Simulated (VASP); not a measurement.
# Si48O (a cell with a defect) in VASP: further runs, part 2 of 2

VASP 6.6.1.

### Step 3. Relaxation of the atoms, PBE, collinear spin (with an interstitial atom)

The input, INCAR:

```
PREC = Accurate
ENCUT = 520
EDIFF = 1E-6
ISMEAR = 0
SIGMA = 0.02
LREAL = Auto
LASPH = True
NELM = 150
ALGO = Normal
ISIF = 2
LWAVE = False
LCHARG = False
ISPIN = 2
MAGMOM = 0 0 0 0 0 0 0 0.077 0.077 0 0.077 0 0 0 0 0 0 0 0 0.077 0 0.077 0.077 0 0 0 0 0 0 0 0 0.077 0.077 0 0.077 0 0.077 0 0.077 0 0 0 0.077 0 0 0 0 0 0.077
LORBIT = 11
GGA = PE
IBRION = 2
NSW = 65
EDIFFG = -0.025
NELECT = 199.0
LUSENCCL = False
```

The input, KPOINTS:

```
regular mesh
0
Gamma
  1 1 1
```

The input, POSCAR:

```
Si48O
1.0
   -3.8512806359      6.6706137355     -6.3650227141
    7.7025612717      0.0000000001     -6.3650227141
   -3.8512806358     -6.6706137355     -6.3650227141
Si O
48 1
Direct
    0.3131130651      0.1434008488      0.4816713961
    0.9791289397      0.3119561687      0.6451657924
    0.6451657924      0.9791289397      0.3119561687
    0.4747186624      0.8135540993      0.6462949876
    0.1434008488      0.4816713961      0.3131130651
    0.8135540993      0.6462949876      0.4747186624
    0.4816713961      0.3131130651      0.1434008488
    0.1325104019      0.9769286902      0.8210901340
    0.8210901340      0.1325104019      0.9769286902
    0.3119561687      0.6451657924      0.9791289397
    0.9769286902      0.8210901340      0.1325104019
    0.6462949876      0.4747186624      0.8135540993
    0.9804946993      0.1487441592      0.3130693436
    0.6445834118      0.3127598917      0.4792291825
    0.3130693436      0.9804946993      0.1487441592
    0.1384704733      0.8121198472      0.4849810664
    0.8121198472      0.4849810664      0.1384704733
    0.4792291825      0.6445834118      0.3127598917
    0.1487441592      0.3130693436      0.9804946993
    0.8094765084      0.9775715534      0.6404929801
    0.4849810664      0.1384704733      0.8121198472
    0.9775715534      0.6404929801      0.8094765084
    0.6404929801      0.8094765084      0.9775715534
    0.3127598917      0.4792291825      0.6445834118
    0.1870383458      0.0197792341      0.3586146709
    0.8542043937      0.1881675409      0.5213771646
    0.5213771646      0.8542043937      0.1881675409
    0.3516619372      0.6899324845      0.5202202683
    0.0197792341      0.3586146709      0.1870383458
    0.6899324845      0.5202202683      0.3516619372
    0.3586146709      0.1870383458      0.0197792341
    0.0122431993      0.8564046432      0.7008229315
    0.7008229315      0.0122431993      0.8564046432
    0.1881675409      0.5213771646      0.8542043937
    0.8564046432      0.7008229315      0.0122431993
    0.5202202683      0.3516619372      0.6899324845
    0.8557617799      0.0238568250      0.1928403532
    0.5205734416      0.1887499216      0.3541041509
    0.1928403532      0.8557617799      0.0238568250
    0.0212134861      0.6948628600      0.3483522669
    0.6948628600      0.3483522669      0.0212134861
    0.3541041509      0.5205734416      0.1887499216
    0.0238568250      0.1928403532      0.8557617799
    0.6845891742      0.8528386340      0.5202639898
    0.3483522669      0.0212134861      0.6948628600
    0.8528386340      0.5202639898      0.6845891742
    0.5202639898      0.6845891742      0.8528386340
    0.1887499216      0.3541041509      0.5205734416
    0.9166666667      0.9166666667      0.9166666667
```

Potentials or basis: VASP PAW PBE potentials, release 64 (Si, O).

Run with:

```console
> cat potpaw_PBE.64/Si/POTCAR potpaw_PBE.64/O/POTCAR > POTCAR
> mpirun -np 1 vasp_gam > vasp.out
```

OUTCAR:

```text
PREC = Accurate
   ENCUT = 520
   EDIFF = 1E-6
   ISMEAR = 0
   LREAL = Auto
   LASPH = True
   NELM = 150
   ISIF = 2
   ISPIN = 2
   LORBIT = 11
   GGA = PE
   IBRION = 2
   NSW = 65
   EDIFFG = -0.025
   NELECT = 199.0

 ion  position               nearest neighbor table
   1  0.313  0.143  0.482-  25 2.37  38 2.37  48 2.37  45 2.38
   2  0.979  0.312  0.645-  46 2.36  43 2.36  26 2.37  48 2.37
   3  0.645  0.979  0.312-  44 2.36  37 2.36  27 2.37  38 2.37
   4  0.475  0.814  0.646-  47 2.37  28 2.37  44 2.37  45 2.38
   5  0.143  0.482  0.313-  29 2.37  48 2.37  42 2.37  40 2.38
   6  0.814  0.646  0.475-  44 2.37  30 2.37  46 2.37  40 2.38
   7  0.482  0.313  0.143-  31 2.37  42 2.37  38 2.37  41 2.38
   8  0.133  0.977  0.821-  32 2.30  39 2.35  43 2.35  49 2.37  45 2.44
   9  0.821  0.133  0.977-  33 2.30  43 2.35  37 2.35  49 2.37  41 2.44
  10  0.312  0.645  0.979-  47 2.36  39 2.36  34 2.37  42 2.37
  11  0.977  0.821  0.133-  35 2.30  37 2.35  39 2.35  49 2.37  40 2.44
  12  0.646  0.475  0.814-  46 2.37  36 2.37  47 2.37  41 2.38
  13  0.980  0.149  0.313-  37 2.35  26 2.36  25 2.37  29 2.37
  14  0.645  0.313  0.479-  26 2.37  30 2.37  36 2.37  38 2.38
  15  0.313  0.980  0.149-  39 2.35  27 2.36  31 2.37  25 2.37
  16  0.138  0.812  0.485-  40 2.37  25 2.38  28 2.38  32 2.44
  17  0.812  0.485  0.138-  41 2.37  29 2.38  30 2.38  35 2.44
[... 16 lines left out ...]
  34  0.188  0.521  0.854-  19 2.36  22 2.36  10 2.37  24 2.37
  35  0.856  0.701  0.012-  11 2.30  22 2.35  23 2.35  49 2.37  17 2.44
  36  0.520  0.352  0.690-  12 2.37  24 2.37  14 2.37  21 2.38
  37  0.856  0.024  0.193-  11 2.35   9 2.35  13 2.35   3 2.36
  38  0.521  0.189  0.354-   3 2.37   1 2.37   7 2.37  14 2.38
  39  0.193  0.856  0.024-   8 2.35  11 2.35  15 2.35  10 2.36
  40  0.021  0.695  0.348-  16 2.37   6 2.38   5 2.38  11 2.44
  41  0.695  0.348  0.021-  17 2.37  12 2.38   7 2.38   9 2.44
  42  0.354  0.521  0.189-  10 2.37   7 2.37   5 2.37  18 2.38
  43  0.024  0.193  0.856-   9 2.35   8 2.35  19 2.35   2 2.36
  44  0.685  0.853  0.520-  20 2.35   3 2.36   6 2.37   4 2.37
  45  0.348  0.021  0.695-  21 2.37   4 2.38   1 2.38   8 2.44
  46  0.853  0.520  0.685-  22 2.35   2 2.36  12 2.37   6 2.37
  47  0.520  0.685  0.853-  23 2.35  10 2.36   4 2.37  12 2.37
  48  0.189  0.354  0.521-   2 2.37   5 2.37   1 2.37  24 2.38
  49  0.917  0.917  0.917-  32 2.37  33 2.37  35 2.37   9 2.37  11 2.37   8 2.37

  LATTYP: Found a trigonal (rhomboedric) cell.
[... 282 lines left out ...]
  external PRESSURE =       7.0265426 kB  Pullay stress =       0.0000000 kB
[... 402 lines left out ...]
--------------------------------------- Ionic step        6  -------------------------------------------

 number of electron     199.0000005 magnetization       0.9993635

 Free energy of the ion-electron system (eV)
  ---------------------------------------------------
  ext. energy  EPLUGINS =         0.00000000
  ---------------------------------------------------
  free energy    TOTEN  =      -258.68420147 eV

  energy without entropy =     -258.67290038  energy(sigma->0) =     -258.67855093

 E-fermi :   5.9762     XC(G=0):  -9.4096

 val. band max:        5.9761735181   @ k =   0.0000   0.0000   0.0000
 cond. band min:       6.3510027003   @ k =   0.0000   0.0000   0.0000
 fundamental gap:      0.3748291822
 Fermi energy:         5.9761791557

 spin component 1

 k-point     1 :       0.0000    0.0000    0.0000
  band No.  band energies     occupation
      1     -11.2666      1.00000
      2      -6.1404      1.00000
      3      -4.9981      1.00000
      4      -4.9981      1.00000
      5      -4.9635      1.00000
      6      -4.8506      1.00000
[... 103 lines left out ...]
    110       7.7740      0.00000
    111       7.9453      0.00000
 Fermi energy:         5.9761791557

 spin component 2

 k-point     1 :       0.0000    0.0000    0.0000
  band No.  band energies     occupation
      1     -11.2686      1.00000
      2      -6.1192      1.00000
      3      -4.9781      1.00000
      4      -4.9781      1.00000
      5      -4.9415      1.00000
      6      -4.8258      1.00000
[... 103 lines left out ...]
    110       7.7865      0.00000
    111       7.9580      0.00000
 [bands above 111 left out]

------------------------ aborting loop because EDIFF is reached ----------------------------------------

  FORCE on cell =-STRESS in cart. coord.  units (eV):
  Direction    XX          YY          ZZ          XY          YZ          ZX
  --------------------------------------------------------------------------------------
  -------------------------------------------------------------------------------------
  Total       -4.9169462     -4.9169462     22.5273309     -0.0000000     -0.0000000      0.0000000
  in kB       -8.0294143     -8.0294143     36.7873202     -0.0000000     -0.0000000      0.0000000
  external PRESSURE =       6.9094972 kB  Pullay stress =       0.0000000 kB
[... 64 lines left out ...]
  FREE ENERGIE OF THE ION-ELECTRON SYSTEM (eV)
  ---------------------------------------------------
  free  energy   TOTEN  =      -258.6842014727 eV

  energy  without entropy=     -258.6729003826  energy(sigma->0) =     -258.67855093

 reached required accuracy - stopping structural energy minimisation

 total charge

# of ion       s       p       d       tot
------------------------------------------
    1        0.747   0.926   0.000   1.673
    2        0.749   0.931   0.000   1.680
    3        0.749   0.931   0.000   1.680
    4        0.746   0.926   0.000   1.673
    5        0.747   0.926   0.000   1.673
    6        0.746   0.926   0.000   1.673
[... 41 lines left out ...]
   48        0.747   0.927   0.000   1.674
   49        1.596   3.310   0.000   4.905
--------------------------------------------------
tot         37.552  47.723   0.000  85.276

 magnetization (x)

# of ion       s       p       d       tot
------------------------------------------
    1        0.000   0.009   0.000   0.009
    2        0.000   0.008   0.000   0.008
    3        0.000   0.008   0.000   0.008
    4        0.000   0.010   0.000   0.011
    5        0.000   0.009   0.000   0.009
    6        0.000   0.010   0.000   0.011
[... 41 lines left out ...]
   48        0.000   0.009   0.000   0.009
   49       -0.000  -0.002   0.000  -0.002
--------------------------------------------------
tot          0.010   0.477   0.000   0.487
```

CONTCAR:

```text
Si48O
    1.000000000000000
    -3.8512806358999998    6.6706137354999999   -6.3650227141000002
     7.7025612716999996    0.0000000001000000   -6.3650227141000002
    -3.8512806357999998   -6.6706137354999999   -6.3650227141000002
  Si              O
    48     1
Direct
     0.3135280431449550    0.1435650195856240    0.4818598580897257
     0.9793452746271031    0.3121346734692633    0.6454917215781110
     0.6454917215781110    0.9793452746271031    0.3121346734692633
     0.4748518939289738    0.8136943584034595    0.6466652291569488
     0.1435650195856240    0.4818598580897257    0.3135280431449550
     0.8136943584034595    0.6466652291569488    0.4748518939289738
[... 41 lines left out ...]
     0.1886243709487353    0.3537454918446565    0.5203872121228371
     0.9166666667000030    0.9166666667000030    0.9166666667000030

  0.00000000E+00  0.00000000E+00 -0.00000000E+00
  0.00000000E+00  0.00000000E+00 -0.00000000E+00
  0.00000000E+00  0.00000000E+00 -0.00000000E+00
  0.00000000E+00  0.00000000E+00 -0.00000000E+00
  0.00000000E+00  0.00000000E+00 -0.00000000E+00
  0.00000000E+00  0.00000000E+00 -0.00000000E+00
[... 41 lines left out ...]
  0.00000000E+00  0.00000000E+00 -0.00000000E+00
  0.00000000E+00  0.00000000E+00 -0.00000000E+00
```

Run time: 6.8 min. Hardware: 1 × NVIDIA H100 80GB with 1 thread of Intel Xeon Platinum 8481C at 2.70GHz (Sapphire Rapids), shared host; peak memory 1.8 GiB.

Results:

- Free energy: -258.6842 eV
- Energy gained by relaxing: 0.3 meV/atom
- Ionic steps: 6
- Largest force after relaxing: 0.021 eV/Å
- Net moment: 1.00 μB per cell
- Valence electrons inside the program's atomic spheres: Si 1.67, 1.68, 1.65, 1.69 (each value once); O 4.91

Forces in eV/Å, atoms in the order of the input:
```
Si  -0.001  0.011  0.003
Si  -0.006 -0.007  0.000
Si  -0.003  0.008  0.000
Si  -0.011 -0.003  0.003
Si  -0.009 -0.006  0.003
Si   0.008 -0.009  0.003
Si   0.009 -0.005  0.003
Si   0.008 -0.003 -0.012
Si  -0.006 -0.005 -0.012
Si   0.009 -0.002  0.000
Si  -0.001  0.008 -0.012
Si   0.003  0.011  0.003
Si   0.007 -0.004  0.009
Si  -0.010 -0.006  0.002
Si  -0.007 -0.004  0.009
Si  -0.001  0.020  0.008
Si  -0.017 -0.011  0.008
Si   0.000  0.012  0.002
Si   0.000  0.008  0.009
Si  -0.008  0.005 -0.009
Si   0.018 -0.009  0.008
Si  -0.001 -0.010 -0.009
Si   0.009  0.004 -0.009
Si   0.010 -0.005  0.002
Si   0.011 -0.003 -0.003
Si  -0.009 -0.002  0.000
Si   0.003  0.008  0.000
Si   0.001  0.011 -0.003
Si  -0.003  0.011 -0.003
Si  -0.009 -0.005 -0.003
Si  -0.008 -0.009 -0.003
Si  -0.008 -0.003  0.012
Si   0.001  0.008  0.012
Si   0.006 -0.007  0.000
Si   0.006 -0.005  0.012
Si   0.009 -0.006 -0.003
Si  -0.009  0.004  0.009
Si   0.000  0.012 -0.002
Si   0.008  0.005  0.009
Si  -0.018 -0.009 -0.008
Si   0.017 -0.011 -0.008
Si   0.010 -0.006 -0.002
Si   0.001 -0.010  0.009
Si   0.007 -0.004 -0.009
Si   0.001  0.020 -0.008
Si   0.000  0.008 -0.009
Si  -0.007 -0.004 -0.009
Si  -0.010 -0.005 -0.002
O    0.000  0.000  0.000
```

Step by step:
```tsv
step	energy change (eV)	largest force (eV/Å)	pressure (GPa)
1	0.0000	0.1689	0.70
2	-0.0135	0.0975	0.70
3	-0.0144	0.0676	0.70
4	-0.0155	0.0307	0.69
5	-0.0159	0.0326	0.69
6	-0.0168	0.0212	0.69
```

Final structure:
```cif
data_structure
_symmetry_space_group_name_H-M 'P 1'
_symmetry_Int_Tables_number 1
_cell_length_a 9.9921
_cell_length_b 9.9921
_cell_length_c 9.9921
_cell_angle_alpha 83.762
_cell_angle_beta 83.762
_cell_angle_gamma 83.762
_cell_volume 981.12
loop_
_atom_site_label
_atom_site_type_symbol
_atom_site_fract_x
_atom_site_fract_y
_atom_site_fract_z
_atom_site_occupancy
Si1 Si 0.31353 0.14356 0.48186 1
Si2 Si 0.97935 0.31213 0.64549 1
Si3 Si 0.64549 0.97935 0.31213 1
Si4 Si 0.47485 0.81369 0.64667 1
Si5 Si 0.14356 0.48186 0.31353 1
Si6 Si 0.81369 0.64667 0.47485 1
Si7 Si 0.48186 0.31353 0.14357 1
Si8 Si 0.13341 0.97733 0.82043 1
Si9 Si 0.82043 0.13341 0.97733 1
Si10 Si 0.31213 0.64549 0.97935 1
Si11 Si 0.97733 0.82043 0.13341 1
Si12 Si 0.64667 0.47485 0.81369 1
Si13 Si 0.98069 0.14907 0.31306 1
Si14 Si 0.64471 0.31295 0.47959 1
Si15 Si 0.31306 0.98069 0.14907 1
Si16 Si 0.13885 0.81241 0.48514 1
Si17 Si 0.81241 0.48514 0.13885 1
Si18 Si 0.47959 0.64471 0.31295 1
Si19 Si 0.14907 0.31306 0.98069 1
Si20 Si 0.80996 0.97744 0.64115 1
Si21 Si 0.48514 0.13885 0.81241 1
Si22 Si 0.97744 0.64115 0.80996 1
Si23 Si 0.64115 0.80996 0.97744 1
Si24 Si 0.31295 0.47959 0.64471 1
Si25 Si 0.18667 0.01964 0.35848 1
Si26 Si 0.85399 0.18784 0.52120 1
Si27 Si 0.52120 0.85399 0.18784 1
Si28 Si 0.35147 0.68977 0.51981 1
Si29 Si 0.01964 0.35848 0.18667 1
Si30 Si 0.68977 0.51981 0.35147 1
Si31 Si 0.35848 0.18667 0.01964 1
Si32 Si 0.01290 0.85601 0.69992 1
Si33 Si 0.69992 0.01290 0.85601 1
Si34 Si 0.18784 0.52120 0.85399 1
Si35 Si 0.85601 0.69992 0.01290 1
Si36 Si 0.51981 0.35147 0.68977 1
Si37 Si 0.85589 0.02337 0.19218 1
Si38 Si 0.52039 0.18862 0.35375 1
Si39 Si 0.19218 0.85589 0.02337 1
Si40 Si 0.02093 0.69448 0.34820 1
Si41 Si 0.69448 0.34820 0.02093 1
Si42 Si 0.35375 0.52039 0.18862 1
Si43 Si 0.02337 0.19218 0.85589 1
Si44 Si 0.68426 0.85265 0.52027 1
Si45 Si 0.34820 0.02093 0.69448 1
Si46 Si 0.85265 0.52027 0.68426 1
Si47 Si 0.52027 0.68426 0.85265 1
Si48 Si 0.18862 0.35375 0.52039 1
O1 O 0.91667 0.91667 0.91667 1
```

Caveat: the k points lie up to 0.64 Å⁻¹ apart; the cell carries a net charge on a neutralising background, which shifts energy and pressure; the cell differs from its parent crystal (with an interstitial atom); the cell is charged against a uniform background, so pressure and absolute levels hang on convention.
